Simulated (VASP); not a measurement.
GePt, 2 atoms in the cell. Symmetry: R-3m, No. 166, trigonal system. Conventional cell: a = 3.051 Å, b = 3.051 Å, c = 12.085 Å, α = 90.00°, β = 90.00°, γ = 120.00°. Within 3.5 Å of Ge (site symmetry -3m) lie 6 Pt at 2.68 Å and 6 Ge at 3.05 Å. Within 3.5 Å of Pt (site symmetry -3m) lie 6 Ge at 2.68 Å and 6 Pt at 3.05 Å. 

* Program: VASP 6.6.1
* Task: single point
* Functional: PBE
* Potentials or basis: VASP PAW PBE potentials, release 64 (Ge_d, Pt)
* Cutoff: 520 eV
* k mesh: 18 × 18 × 18
* Occupations: gaussian, width 0.1 eV
* Spin: no spin polarisation
* Dipole correction: no
* Further INCAR settings: ALGO = Normal; EDIFF = 1e-06; NBANDS = 19

Potentials or basis: VASP PAW PBE potentials, release 64 (Ge_d, Pt).

Run with:

```sh
$ cat potpaw_PBE.64/Ge_d/POTCAR potpaw_PBE.64/Pt/POTCAR > POTCAR
$ mpirun -np 1 vasp_std > vasp.out
```

Hardware: 1 thread of Intel(R) Xeon(R) Processor (Emerald Rapids), with other jobs on the host.

Question: How long does it take, and how much memory?

Answer: Wall time 8.5 min on 1 thread of Intel(R) Xeon(R) Processor (Emerald Rapids), on a shared host, peak memory 0.51 GiB. Counts: scf iterations 12, k points 580.
